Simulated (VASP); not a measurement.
# ScSiS3 (Pm-3m) in VASP: notebook

Runs on ScSiS3. Level: PBE. Tasks: single point, relaxation of cell and atoms.

Program: VASP 6.6.1. These are calculated values, not measurements. Logs are shortened: lines on timing, memory, paths and dates and some standing lists are left out, and cuts for length are marked.

## Step 1: The cell of the first run

It takes space group Pm-3m (No. 221, cubic). Conventional cell: a = 4.514 Å, b = 4.514 Å, c = 4.514 Å, α = 90.00°, β = 90.00°, γ = 90.00°. Sc (site symmetry m-3m) has 12 S at 3.19 Å and 8 Si at 3.91 Å within 4.2 Å. Si (site symmetry m-3m) has 6 S at 2.26 Å within 3.0 Å. S (site symmetry 4/mmm) has 2 Si at 2.26 Å within 3.0 Å.

The cell was generated, and may not be a known phase.

## Step 2: Single point, PBE, collinear spin

INCAR reads:

```
ALGO     = Normal         # electronic algorithm
EDIFF    = 1E-6           # SCF threshold, eV
ENCUT    = 500            # plane-wave cutoff, eV
GGA      = PE             # functional
GGA_COMPAT= False        
ISIF     = 2              # what is computed and relaxed
ISMEAR   = 0              # smearing method
ISPIN    = 2              # spin polarisation
LASPH    = True           # aspherical terms in the spheres
LCHARG   = True           # write CHGCAR
LELF     = True           # ELF
LMAXMIX  = 4              # l up to which the mixer works
LORBIT   = 11             # projections on sites
LREAL    = False          # projectors in reciprocal space
LVHAR    = True         
LWAVE    = False          # write WAVECAR
MAGMOM   = 1 0 0 0 0      # initial moments
NBANDS   = 28             # bands
NELM     = 200            # most SCF steps
PREC     = Accurate       # precision mode
SIGMA    = 0.1            # smearing width, eV
```

KPOINTS reads:

```
k-points
0
Gamma
  4 4 4
```

POSCAR reads:

```
ScSiS3
1.0
    4.5143627495      0.0000000000      0.0000000000
    0.0000000000      4.5143627495      0.0000000000
    0.0000000000      0.0000000000      4.5143627495
Sc Si S
1 1 3
Direct
    0.5000000000      0.5000000000      0.5000000000
    0.0000000000      0.0000000000      0.0000000000
    0.0000000000      0.0000000000      0.5000000000
    0.0000000000      0.5000000000      0.0000000000
    0.5000000000      0.0000000000      0.0000000000
```

Potentials or basis: VASP PAW PBE potentials, release 64 (Sc_sv, Si, S).

Launch:

```
cat potpaw_PBE.64/Sc_sv/POTCAR potpaw_PBE.64/Si/POTCAR potpaw_PBE.64/S/POTCAR > POTCAR
mpirun -np 1 vasp_std > vasp.out
```

OUTCAR:

```text
EDIFF = 1E-6
   ENCUT = 500
   GGA = PE
   ISIF = 2
   ISMEAR = 0
   ISPIN = 2
   LASPH = True
   LORBIT = 11
   LREAL = False
   NELM = 200
   PREC = Accurate

 ion  position               nearest neighbor table
   1  0.500  0.500  0.500-
   2  0.000  0.000  0.000-   3 2.26   4 2.26   5 2.26   3 2.26   4 2.26   5 2.26
   3  0.000  0.000  0.500-   2 2.26   2 2.26
   4  0.000  0.500  0.000-   2 2.26   2 2.26
   5  0.500  0.000  0.000-   2 2.26   2 2.26

  LATTYP: Found a simple cubic cell.
 ALAT       =     4.5143627495

  Lattice vectors:

 A1 = (   4.5143627495,   0.0000000000,   0.0000000000)
 A2 = (   0.0000000000,   4.5143627495,   0.0000000000)
 A3 = (   0.0000000000,   0.0000000000,   4.5143627495)

Analysis of symmetry for initial positions (statically):
=====================================================================
 Subroutine PRICEL returns:
 Original cell was already a primitive cell.

 Routine SETGRP: Setting up the symmetry group for a
 simple cubic supercell.

 Subroutine GETGRP returns: Found 48 space group operations
 (whereof 48 operations were pure point group operations)
 out of a pool of 48 trial point group operations.

The static configuration has the point symmetry O_h .

Analysis of symmetry for dynamics (positions and initial velocities):
=====================================================================
 Subroutine PRICEL returns:
 Original cell was already a primitive cell.

 Routine SETGRP: Setting up the symmetry group for a
 simple cubic supercell.

 Subroutine GETGRP returns: Found 48 space group operations
 (whereof 48 operations were pure point group operations)
 out of a pool of 48 trial point group operations.

The dynamic configuration has the point symmetry O_h .

Analysis of structural, dynamic, and magnetic symmetry:
=====================================================================
 Subroutine PRICEL returns:
 Original cell was already a primitive cell.

 Routine SETGRP: Setting up the symmetry group for a
 simple cubic supercell.

 Subroutine GETGRP returns: Found 48 space group operations
 (whereof 48 operations were pure point group operations)
 out of a pool of 48 trial point group operations.

The overall configuration has the point symmetry O_h .

 Subroutine INISYM returns: Found 48 space group operations
 (whereof 48 operations are pure point group operations),
 and found     1 'primitive' translations

----------------------------------------------------------------------------------------

                                     Primitive cell

  volume of cell :      92.0003

  direct lattice vectors                    reciprocal lattice vectors
     4.514362750  0.000000000  0.000000000     0.221515207  0.000000000  0.000000000
     0.000000000  4.514362750  0.000000000     0.000000000  0.221515207  0.000000000
     0.000000000  0.000000000  4.514362750     0.000000000  0.000000000  0.221515207

  length of vectors
     4.514362750  4.514362750  4.514362750     0.221515207  0.221515207  0.221515207

  position of ions in fractional coordinates (direct lattice)
     0.500000000  0.500000000  0.500000000
     0.000000000  0.000000000  0.000000000
     0.000000000  0.000000000  0.500000000
     0.000000000  0.500000000  0.000000000
     0.500000000  0.000000000  0.000000000

  ion indices of the primitive-cell ions
   primitive index   ion index
                 1           1
                 2           2
                 3           3
                 4           4
                 5           5

----------------------------------------------------------------------------------------

 KPOINTS: k-points

Automatic generation of k-mesh.
 Grid dimensions read from file:
 generate k-points for:    4    4    4

 Generating k-lattice:

  Cartesian coordinates                     Fractional coordinates (reciprocal lattice)
     0.055378802  0.000000000  0.000000000     0.250000000  0.000000000  0.000000000
     0.000000000  0.055378802  0.000000000     0.000000000  0.250000000  0.000000000
     0.000000000  0.000000000  0.055378802     0.000000000  0.000000000  0.250000000

  Length of vectors
     0.055378802  0.055378802  0.055378802

  Shift w.r.t. Gamma in fractional coordinates (k-lattice)
     0.000000000  0.000000000  0.000000000

 Subroutine IBZKPT returns following result:
 ===========================================

 Found     10 irreducible k-points:

 Following reciprocal coordinates:
            Coordinates               Weight
  0.000000  0.000000  0.000000      1.000000
  0.250000  0.000000  0.000000      6.000000
  0.500000  0.000000  0.000000      3.000000
  0.250000  0.250000  0.000000     12.000000
  0.500000  0.250000  0.000000     12.000000
  0.500000  0.500000  0.000000      3.000000
  0.250000  0.250000  0.250000      8.000000
  0.500000  0.250000  0.250000     12.000000
  0.500000  0.500000  0.250000      6.000000
  0.500000  0.500000  0.500000      1.000000
   k-points           NKPTS =     10   k-points in BZ     NKDIM =     10   number of bands    NBANDS=     28
   number of dos      NEDOS =    301   number of ions     NIONS =      5
   total plane-waves  NPLWV =  46656
   dimension x,y,z NGX =    36 NGY =   36 NGZ =   36
   dimension x,y,z NGXF=    72 NGYF=   72 NGZF=   72
   ions per type =               1   1   3
   NGX,Y,Z   is equivalent  to a cutoff of  13.26, 13.26, 13.26 a.u.
   NGXF,Y,Z  is equivalent  to a cutoff of  26.51, 26.51, 26.51 a.u.
 SYSTEM =  unknown system
   PREC   = accura    normal or accurate (medium, high low for compatibility)
   ISTART =      0    job   : 0-new  1-cont  2-samecut
   ICHARG =      2    charge: 1-file 2-atom 10-const
   ISPIN  =      2    spin polarized calculation?
   LNONCOLLINEAR =      F non collinear calculations
   LSORBIT =      F    spin-orbit coupling
   LASPH  =      T    aspherical Exc in radial PAW
   ENCUT  =  500.0 eV  36.75 Ry    6.06 a.u.   8.23  8.23  8.23*2*pi/ulx,y,z
   NELM   =    200;   NELMIN=  2; NELMDL= -5     # of ELM steps
   EDIFF  = 0.1E-05   stopping-criterion for ELM
   LREAL  =      F    real-space projection
   EDIFFG = 0.1E-04   stopping-criterion for IOM
   NSW    =      0    number of steps for IOM
   IBRION =     -1    ionic relax: 0-MD 1-quasi-New 2-CG
   NFREE  =      0    steps in history (QN), initial steepest desc. (CG)
   ISIF   =      2    stress and relaxation
   ISYM   =      2    0-nonsym 1-usesym 2-fastsym
   POTIM  = 0.5000    time-step for ionic-motion
   TEBEG  =    0.0;   TEEND  =   0.0 temperature during run
   PSTRESS=    0.0 pullay stress
   NELECT =      33.0000    total number of electrons
   NUPDOWN=      -1.0000    fix difference up-down
   EMIN   =  10.00;   EMAX   =-10.00  energy-range for DOS
   EFERMI =   0.00;   METHOD = LEGACY
   ISMEAR =     0;   SIGMA  =   0.10  broadening in eV -4-tet -1-fermi 0-gaus
   EFERMI_NEDOS =   21; number of points for ismear=-14 and -15
   IALGO  =     38    algorithm
   IMIX   =      4    mixing-type and parameters
     AMIX     =   0.40;   BMIX     =  1.00
     AMIX_MAG =   1.60;   BMIX_MAG =  1.00
  volume/ion in A,a.u.               =      18.40       124.17
  Fermi-wavevector in a.u.,A,eV,Ry     =   1.163187  2.198105 18.408750  1.353005
  Thomas-Fermi vector in A             =   2.299740
   LORBIT       =     11    0 simple, 1 ext, 2 COOP (PROOUT), +10 PAW based schemes
   GGA     = PE    functional components
   LHFCALC =     F    Hartree Fock is set to
   AEXX    =    0.0000 exact exchange contribution
   IVDW    =     0    specifies the selected vdW correction
   LEPSILON=     F    determine dielectric tensor
   LRPA    =     F    only Hartree local field effects (RPA)
 spin polarized calculation
 Gauss-broadening in eV      SIGMA  =   0.10
  energy-cutoff  :      500.00
  volume of cell :       92.00
 maximum number of plane-waves:      2360
 NGX is ok and might be reduce to    36

 number of electron      33.0000006 magnetization      -0.0018098

 number of electron      33.0000006 magnetization       0.0006026

 Free energy of the ion-electron system (eV)
  ---------------------------------------------------
  ext. energy  EPLUGINS =         0.00000000
  ---------------------------------------------------
  free energy    TOTEN  =       -26.55382190 eV

  energy without entropy =      -26.54673906  energy(sigma->0) =      -26.55028048

 E-fermi :   6.7908     XC(G=0): -10.2466

 val. band max:        6.7707316521   @ k =   0.0000   0.0000   0.0000
 cond. band min:       6.8612475578   @ k =   0.2500   0.0000   0.0000
 fundamental gap:      0.0905159057
 Fermi energy:         6.7908415832

 spin component 1

 k-point     1 :       0.0000    0.0000    0.0000
  band No.  band energies     occupation
      1     -45.0076      1.00000
      2     -23.5442      1.00000
      3     -23.5442      1.00000
      4     -23.5442      1.00000
      5      -9.4089      1.00000
      6      -5.6689      1.00000
[... 299 lines left out ...]
     27      15.5952      0.00000
     28      15.6247      0.00000
 Fermi energy:         6.7908415832

 spin component 2

 k-point     1 :       0.0000    0.0000    0.0000
  band No.  band energies     occupation
      1     -45.0070      1.00000
      2     -23.5436      1.00000
      3     -23.5436      1.00000
      4     -23.5436      1.00000
      5      -9.4089      1.00000
      6      -5.6690      1.00000
[... 299 lines left out ...]
     27      15.5978      0.00000
     28      15.6334      0.00000

------------------------ aborting loop because EDIFF is reached ----------------------------------------

  FORCE on cell =-STRESS in cart. coord.  units (eV):
  Direction    XX          YY          ZZ          XY          YZ          ZX
  --------------------------------------------------------------------------------------
  -------------------------------------------------------------------------------------
  Total        0.0949528      0.0949528      0.0949528      0.0000000     -0.0000000      0.0000000
  in kB        1.6535937      1.6535937      1.6535937      0.0000000     -0.0000000      0.0000000
  external PRESSURE =       1.6535937 kB  Pullay stress =       0.0000000 kB

 VOLUME and BASIS-vectors are now :
 -----------------------------------------------------------------------------
  energy-cutoff  :      500.00
  volume of cell :       92.00
      direct lattice vectors                 reciprocal lattice vectors
     4.514362750  0.000000000  0.000000000     0.221515207  0.000000000  0.000000000
     0.000000000  4.514362750  0.000000000     0.000000000  0.221515207  0.000000000
     0.000000000  0.000000000  4.514362750     0.000000000  0.000000000  0.221515207

 POSITION                                       TOTAL-FORCE (eV/Angst)
 -----------------------------------------------------------------------------------
      2.25718      2.25718      2.25718         0.000000      0.000000      0.000000
      0.00000      0.00000      0.00000         0.000000      0.000000      0.000000
      0.00000      0.00000      2.25718         0.000000      0.000000      0.000000
      0.00000      2.25718      0.00000         0.000000      0.000000      0.000000
      2.25718      0.00000      0.00000         0.000000      0.000000      0.000000
 -----------------------------------------------------------------------------------
    total drift:                                0.000000      0.000000      0.000000

  FREE ENERGIE OF THE ION-ELECTRON SYSTEM (eV)
  ---------------------------------------------------
  free  energy   TOTEN  =       -26.5538219032 eV

  energy  without entropy=      -26.5467390578  energy(sigma->0) =      -26.55028048

 total charge

# of ion       s       p       d       tot
------------------------------------------
    1        2.117   6.022   0.831   8.970
    2        0.776   0.755   0.000   1.532
    3        1.342   2.407   0.000   3.749
    4        1.342   2.407   0.000   3.749
    5        1.342   2.407   0.000   3.749
--------------------------------------------------
tot          6.921  13.997   0.831  21.748

 magnetization (x)

# of ion       s       p       d       tot
------------------------------------------
    1        0.000   0.000   0.000   0.000
    2       -0.000  -0.000   0.000  -0.000
    3       -0.000  -0.000   0.000  -0.000
    4       -0.000  -0.000   0.000  -0.000
    5       -0.000  -0.000   0.000  -0.000
--------------------------------------------------
tot         -0.000  -0.000   0.000   0.000
```

Wall time 53 s (1 thread of Intel Xeon 8481C, shared host); peak memory 0.25 GiB.

Results:

```
Free energy                                           : -26.5538 eV
Pressure                                              : 0.2 GPa
Net moment                                            : 0.00 μB per cell
Valence electrons inside the program's atomic spheres : Sc 8.97; Si 1.53; S 3.75
```

(Part 1 of 2 ends here.)
